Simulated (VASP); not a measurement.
# ZnS (F-43m) in VASP: notebook

ZnS is run at these levels: PBE; tasks: single point, relaxation of cell and atoms.

All numbers are computed with VASP 6.6.1; they aren't measurements. Logs are shortened: lines on timing, memory, paths and dates and some standing lists are left out, and cuts for length are marked.

### 1 The cell of the first run

Symmetry: F-43m, No. 216, cubic system. The conventional cell has a = 5.480 Å, b = 5.480 Å, c = 5.480 Å, α = 90.00°, β = 90.00°, γ = 90.00°. Within 3.1 Å of Zn (site symmetry -43m) lie 4 S at 2.37 Å. S (site symmetry -43m) has 4 Zn at 2.37 Å within 3.1 Å.

### 2 Single point, PBE (20.57 Å³/atom)

File INCAR:

```
ALGO = Normal ; EDIFF = 1E-6
ENCUT = 500 ; GGA = PE
GGA_COMPAT = F ; ISIF = 2
ISMEAR = 0 ; LASPH = T
LCHARG = F ; LREAL = F
LWAVE = F ; NBANDS = 16
NELM = 120 ; PREC = Accurate
SIGMA = 0.01
```

File KPOINTS:

```
k-points
0
Gamma
  10 10 10
```

File POSCAR:

```
ZnS
1.0
    0.0000000000      2.7398237800      2.7398237800
    2.7398237800      0.0000000000      2.7398237800
    2.7398237800      2.7398237800      0.0000000000
Zn S
1 1
Direct
    0.2500000000      0.2500000000      0.2500000000
    0.0000000000      0.0000000000      0.0000000000
```

Potentials or basis: VASP PAW PBE potentials, release 64 (Zn, S).

Command:

```sh
$ cat potpaw_PBE.64/Zn/POTCAR potpaw_PBE.64/S/POTCAR > POTCAR
$ mpirun -np 1 vasp_std > vasp.out
```

OUTCAR:

```text
EDIFF = 1E-6
   ENCUT = 500
   GGA = PE
   ISIF = 2
   ISMEAR = 0
   LASPH = T
   LREAL = F
   NELM = 120
   PREC = Accurate

 ion  position               nearest neighbor table
   1  0.250  0.250  0.250-   2 2.37   2 2.37   2 2.37   2 2.37
   2  0.000  0.000  0.000-   1 2.37   1 2.37   1 2.37   1 2.37

  LATTYP: Found a face centered cubic cell.
 ALAT       =     5.4796475600

  Lattice vectors:

 A1 = (   0.0000000000,   2.7398237800,   2.7398237800)
 A2 = (   2.7398237800,   0.0000000000,   2.7398237800)
 A3 = (   2.7398237800,   2.7398237800,   0.0000000000)

Analysis of symmetry for initial positions (statically):
=====================================================================
 Subroutine PRICEL returns:
 Original cell was already a primitive cell.

 Routine SETGRP: Setting up the symmetry group for a
 face centered cubic supercell.

 Subroutine GETGRP returns: Found 24 space group operations
 (whereof 24 operations were pure point group operations)
 out of a pool of 48 trial point group operations.

The static configuration has the point symmetry T_d .

Analysis of symmetry for dynamics (positions and initial velocities):
=====================================================================
 Subroutine PRICEL returns:
 Original cell was already a primitive cell.

 Routine SETGRP: Setting up the symmetry group for a
 face centered cubic supercell.

 Subroutine GETGRP returns: Found 24 space group operations
 (whereof 24 operations were pure point group operations)
 out of a pool of 48 trial point group operations.

The dynamic configuration has the point symmetry T_d .

 Subroutine INISYM returns: Found 24 space group operations
 (whereof 24 operations are pure point group operations),
 and found     1 'primitive' translations

----------------------------------------------------------------------------------------

                                     Primitive cell

  volume of cell :      41.1337

  direct lattice vectors                    reciprocal lattice vectors
     0.000000000  2.739823780  2.739823780    -0.182493489  0.182493489  0.182493489
     2.739823780  0.000000000  2.739823780     0.182493489 -0.182493489  0.182493489
     2.739823780  2.739823780  0.000000000     0.182493489  0.182493489 -0.182493489

  length of vectors
     3.874695948  3.874695948  3.874695948     0.316087994  0.316087994  0.316087994

  position of ions in fractional coordinates (direct lattice)
     0.250000000  0.250000000  0.250000000
[... 77 lines left out ...]
   NELM   =    120;   NELMIN=  2; NELMDL= -5     # of ELM steps
   EDIFF  = 0.1E-05   stopping-criterion for ELM
   LREAL  =      F    real-space projection
   EDIFFG = 0.1E-04   stopping-criterion for IOM
   NSW    =      0    number of steps for IOM
   IBRION =     -1    ionic relax: 0-MD 1-quasi-New 2-CG
   NFREE  =      0    steps in history (QN), initial steepest desc. (CG)
   ISIF   =      2    stress and relaxation
   ISYM   =      2    0-nonsym 1-usesym 2-fastsym
   POTIM  = 0.5000    time-step for ionic-motion
   TEBEG  =    0.0;   TEEND  =   0.0 temperature during run
   PSTRESS=    0.0 pullay stress
   NELECT =      18.0000    total number of electrons
   NUPDOWN=      -1.0000    fix difference up-down
   EMIN   =  10.00;   EMAX   =-10.00  energy-range for DOS
   EFERMI =   0.00;   METHOD = LEGACY
   ISMEAR =     0;   SIGMA  =   0.01  broadening in eV -4-tet -1-fermi 0-gaus
   EFERMI_NEDOS =   21; number of points for ismear=-14 and -15
   IALGO  =     38    algorithm
   IMIX   =      4    mixing-type and parameters
     AMIX     =   0.40;   BMIX     =  1.00
     AMIX_MAG =   1.60;   BMIX_MAG =  1.00
  volume/ion in A,a.u.               =      20.57       138.79
  Fermi-wavevector in a.u.,A,eV,Ry     =   1.242891  2.348723 21.017981  1.544778
  Thomas-Fermi vector in A             =   2.377226
   LORBIT       =      0    0 simple, 1 ext, 2 COOP (PROOUT), +10 PAW based schemes
   GGA     = PE    functional components
   LHFCALC =     F    Hartree Fock is set to
   AEXX    =    0.0000 exact exchange contribution
   IVDW    =     0    specifies the selected vdW correction
   LEPSILON=     F    determine dielectric tensor
   LRPA    =     F    only Hartree local field effects (RPA)
 non-spin polarized calculation
 Gauss-broadening in eV      SIGMA  =   0.01
  energy-cutoff  :      500.00
  volume of cell :       41.13
 maximum number of plane-waves:      1056
   NGX = 15   NGY = 15   NGZ = 15

 number of electron      17.9999987 magnetization

 Free energy of the ion-electron system (eV)
  ---------------------------------------------------
  ext. energy  EPLUGINS =         0.00000000
  ---------------------------------------------------
  free energy    TOTEN  =        -6.84985182 eV

  energy without entropy =       -6.84985182  energy(sigma->0) =       -6.84985182

 E-fermi :   1.7757     XC(G=0):  -9.4351

 val. band max:        1.7273575309   @ k =   0.0000   0.0000   0.0000
 cond. band min:       3.6609479077   @ k =   0.0000   0.0000   0.0000
 fundamental gap:      1.9335903768
 Fermi energy:         1.7756745812

 k-point     1 :       0.0000    0.0000    0.0000
  band No.  band energies     occupation
      1     -11.1313      2.00000
      2      -4.4552      2.00000
      3      -4.4552      2.00000
      4      -4.4552      2.00000
      5      -4.0052      2.00000
      6      -4.0052      2.00000
[... 433 lines left out ...]
      3      -4.2318      2.00000
      4      -4.2218      2.00000
      5      -3.9772      2.00000
      6      -3.9544      2.00000
[... 8 lines left out ...]
     15      15.0175      0.00000
     16      17.2921      0.00000

 [... further k-points ...]

------------------------ aborting loop because EDIFF is reached ----------------------------------------

  FORCE on cell =-STRESS in cart. coord.  units (eV):
  Direction    XX          YY          ZZ          XY          YZ          ZX
  --------------------------------------------------------------------------------------
  -------------------------------------------------------------------------------------
  Total       -0.3051097     -0.3051097     -0.3051097      0.0000000      0.0000000      0.0000000
  in kB      -11.8841652    -11.8841652    -11.8841652      0.0000000      0.0000000      0.0000000
  external PRESSURE =     -11.8841652 kB  Pullay stress =       0.0000000 kB

 VOLUME and BASIS-vectors are now :
 -----------------------------------------------------------------------------
  energy-cutoff  :      500.00
  volume of cell :       41.13
      direct lattice vectors                 reciprocal lattice vectors
     0.000000000  2.739823780  2.739823780    -0.182493489  0.182493489  0.182493489
     2.739823780  0.000000000  2.739823780     0.182493489 -0.182493489  0.182493489
     2.739823780  2.739823780  0.000000000     0.182493489  0.182493489 -0.182493489

 POSITION                                       TOTAL-FORCE (eV/Angst)
 -----------------------------------------------------------------------------------
      1.36991      1.36991      1.36991         0.000000      0.000000      0.000000
      0.00000      0.00000      0.00000        -0.000000     -0.000000     -0.000000
 -----------------------------------------------------------------------------------
    total drift:                               -0.000000     -0.000000     -0.000000

  FREE ENERGIE OF THE ION-ELECTRON SYSTEM (eV)
  ---------------------------------------------------
  free  energy   TOTEN  =        -6.8498518151 eV

  energy  without entropy=       -6.8498518151  energy(sigma->0) =       -6.84985182
```

OSZICAR:

```text
N       E                     dE             d eps       ncg     rms          rms(c)
DAV:   1     0.826333044314E+02    0.82633E+02   -0.83773E+03  1504   0.127E+03
DAV:   2    -0.195799613164E+01   -0.84591E+02   -0.78871E+02  1736   0.257E+02
DAV:   3    -0.722605994171E+01   -0.52681E+01   -0.52417E+01  1848   0.605E+01
DAV:   4    -0.727693653969E+01   -0.50877E-01   -0.50863E-01  1872   0.623E+00
DAV:   5    -0.727746503023E+01   -0.52849E-03   -0.52848E-03  1896   0.607E-01    0.636E+00
DAV:   6    -0.686884000713E+01    0.40863E+00   -0.73635E-01  2248   0.293E+01    0.500E+00
DAV:   7    -0.685011473516E+01    0.18725E-01   -0.23803E-01  1824   0.430E+00    0.259E+00
DAV:   8    -0.684939030171E+01    0.72443E-03   -0.48050E-03  1840   0.730E-01    0.673E-01
DAV:   9    -0.684968119080E+01   -0.29089E-03   -0.11402E-03  1840   0.272E-01    0.104E-01
DAV:  10    -0.684985643671E+01   -0.17525E-03   -0.21109E-04  1816   0.149E-01    0.609E-02
DAV:  11    -0.684985077820E+01    0.56585E-05   -0.37139E-05  1752   0.995E-02    0.573E-03
DAV:  12    -0.684985179329E+01   -0.10151E-05   -0.39661E-06  1952   0.214E-02    0.440E-03
DAV:  13    -0.684985181514E+01   -0.21847E-07   -0.71966E-07  1520   0.926E-03
   1 F= -.68498518E+01 E0= -.68498518E+01  d E =-.122951E-14
```

stdout:

```text
POSCAR found type information on POSCAR ZnS
 POSCAR found :  2 types and       2 ions
 scaLAPACK will be used
 LDA part: xc-table for (Slater+PW92), standard interpolation
 POSCAR, INCAR and KPOINTS ok, starting setup
 FFT: planning ... GRIDC
 FFT: planning ... GRID_SOFT
 FFT: planning ... GRID
 WAVECAR not read
 entering main loop
```

Run time: 22 s. Hardware: 1 thread of Intel Xeon 8481C, shared host; peak memory 0.17 GiB.

Results:

```
Free energy            : -6.8499 eV
Pressure               : -1.2 GPa
Band gap on the k mesh : 1.93 eV
```

### 3 Single point, PBE (21.98 Å³/atom)

This run uses another cell than the first one, of 21.98 Å³/atom.

File INCAR:

```
PREC     = Accurate       # precision mode
ENCUT    = 500            # plane-wave cutoff, eV
EDIFF    = 1E-6           # SCF threshold, eV
ISMEAR   = 0              # smearing method
SIGMA    = 0.02           # smearing width, eV
LREAL    = F              # projectors in reciprocal space
LASPH    = T              # aspherical terms in the spheres
NELM     = 120            # most SCF steps
ALGO     = Normal         # electronic algorithm
ISIF     = 2              # what is computed and relaxed
LWAVE    = F              # write WAVECAR
LCHARG   = T              # write CHGCAR
GGA      = PE             # functional
LELF     = T              # ELF
LVHAR    = T            
NBANDS   = 16             # bands
GGA_COMPAT= F
```

File KPOINTS:

```
regular mesh
0
Gamma
  10 10 10
```

File POSCAR:

```
ZnS
1.0
    0.0000000000      2.8011180119      2.8011180119
    2.8011180119      0.0000000000      2.8011180119
    2.8011180119      2.8011180119      0.0000000000
Zn S
1 1
Direct
    0.2500000000      0.2500000000      0.2500000000
    0.0000000000      0.0000000000      0.0000000000
```

Potentials or basis: VASP PAW PBE potentials, release 64 (Zn, S).

Command:

```sh
$ cat potpaw_PBE.64/Zn/POTCAR potpaw_PBE.64/S/POTCAR > POTCAR
$ mpirun -np 1 vasp_std > vasp.out
```

Wall time 24 s (1 thread of Intel Xeon 8481C, shared host); peak memory 0.18 GiB.

The run converged. Its results:

```
Free energy            : -6.7952 eV
Pressure               : -4.9 GPa
Band gap on the k mesh : 1.65 eV
```

Levels at points of the mesh, in eV from the valence-band top:
```
           k point  band 6  band 7  band 8  band 9  band 10  band 11  band 12  band 13
(0.00, 0.00, 0.00)   -5.60    0.00    0.00    0.00     1.65     6.44     6.44     6.44
(0.50, 0.00, 0.00)   -5.43   -4.62   -0.72   -0.72     3.08     6.96     6.96     8.44
(0.50, 0.50, 0.00)   -5.42   -4.15   -1.85   -1.85     3.63     4.03    10.27    11.24
```

Caveat: the cell stands under tension.

### 4 Relaxation of cell and atoms, PBE

This run uses another cell than the first one, of 19.73 Å³/atom.

File INCAR:

```
  PREC = Accurate
  ENCUT = 500
  EDIFF = 1E-7
  ISMEAR = 0
  SIGMA = 0.02
  LREAL = F
  LASPH = T
  NELM = 120
  ALGO = Normal
  ISIF = 3
  LWAVE = F
  LCHARG = F
  GGA = PE
  IBRION = 2
  NSW = 100
  EDIFFG = -0.002
  GGA_COMPAT = F
  NELMIN = 4
```

KPOINTS is that of step 3.

File POSCAR:

```
ZnS
1.0
    0.0000000000      2.7020000000      2.7020000000
    2.7020000000      0.0000000000      2.7020000000
    2.7020000000      2.7020000000      0.0000000000
Zn S
1 1
Direct
    0.2500000000      0.2500000000      0.2500000000
    0.0000000000      0.0000000000      0.0000000000
```

Command:

```sh
$ cat potpaw_PBE.64/Zn/POTCAR potpaw_PBE.64/S/POTCAR > POTCAR
$ mpirun -np 1 vasp_std > vasp.out
```

It took 36 s on 1 thread of Intel Xeon 8481C, shared host; peak memory 0.17 GiB.

It converged, with:

| Property | Result |
| --- | --- |
| Free energy | -6.8521 eV |
| Relaxed volume | 20.20 Å³/atom |
| Relaxed cell | a = 3.852 Å, b = 3.852 Å, c = 3.852 Å, α = 60.00°, β = 60.00°, γ = 60.00° |
| Space group after relaxing (to 0.1 Å) | F-43m (No. 216) |
| Energy gained by relaxing | 2.5 meV/atom |
| Ionic steps | 3 |
| Pressure after relaxing | 0.0 GPa |
| Band gap on the k mesh | 2.01 eV |

Step by step:
```tsv
step	energy change (eV)	largest force (eV/Å)	pressure (GPa)	volume (Å³)
1	0.0000	0.0000	1.75	39.45
2	-0.0046	0.0000	-0.49	40.70
3	-0.0050	0.0000	0.00	40.40
```

Final structure:
```cif
data_structure
_symmetry_space_group_name_H-M 'P 1'
_symmetry_Int_Tables_number 1
_cell_length_a 3.8515
_cell_length_b 3.8515
_cell_length_c 3.8515
_cell_angle_alpha 60.000
_cell_angle_beta 60.000
_cell_angle_gamma 60.000
_cell_volume 40.40
loop_
_atom_site_label
_atom_site_type_symbol
_atom_site_fract_x
_atom_site_fract_y
_atom_site_fract_z
_atom_site_occupancy
Zn1 Zn 0.25000 0.25000 0.25000 1
S1 S 0.00000 0.00000 0.00000 1
```

Levels at points of the mesh, in eV from the valence-band top:
```csv
k point,band 7,band 8,band 9,band 10,band 11,band 12
"(0.00, 0.00, 0.00)",0.00,0.00,0.00,2.01,6.41,6.41
"(0.50, 0.00, 0.00)",-5.14,-0.83,-0.83,3.26,6.94,6.94
"(0.50, 0.50, 0.00)",-4.47,-2.13,-2.13,3.46,4.07,10.81
```

Expect the measured gap to be larger: semilocal functionals such as PBE lack the derivative discontinuity. PBE usually gives volumes a little too large and moduli too small.

### 5 Overview

| task | cell | smearing | gap on the mesh (eV) | pressure (GPa) |
| --- | --- | --- | --- | --- |
| single point | a = 3.875 Å, angles 60.0°, 2 atoms | gaussian 0.01 eV | 1.93 | -1.2 |
| single point | a = 3.961 Å, angles 60.0°, 2 atoms | gaussian 0.02 eV | 1.65 | -4.9 |
| relaxation of cell and atoms | relaxed from a = 3.821 Å, angles 60.0°, 2 atoms | gaussian 0.02 eV | 2.01 | 0.0 |

Alike in all rows: level PBE; potentials or basis VASP PAW PBE potentials, release 64 (Zn, S); no spin polarisation; k mesh 10 × 10 × 10; cutoff (eV) 500.

Caveats: the cell stands under tension (at least some runs).

Absolute energies hang on the potentials; compare differences alone.
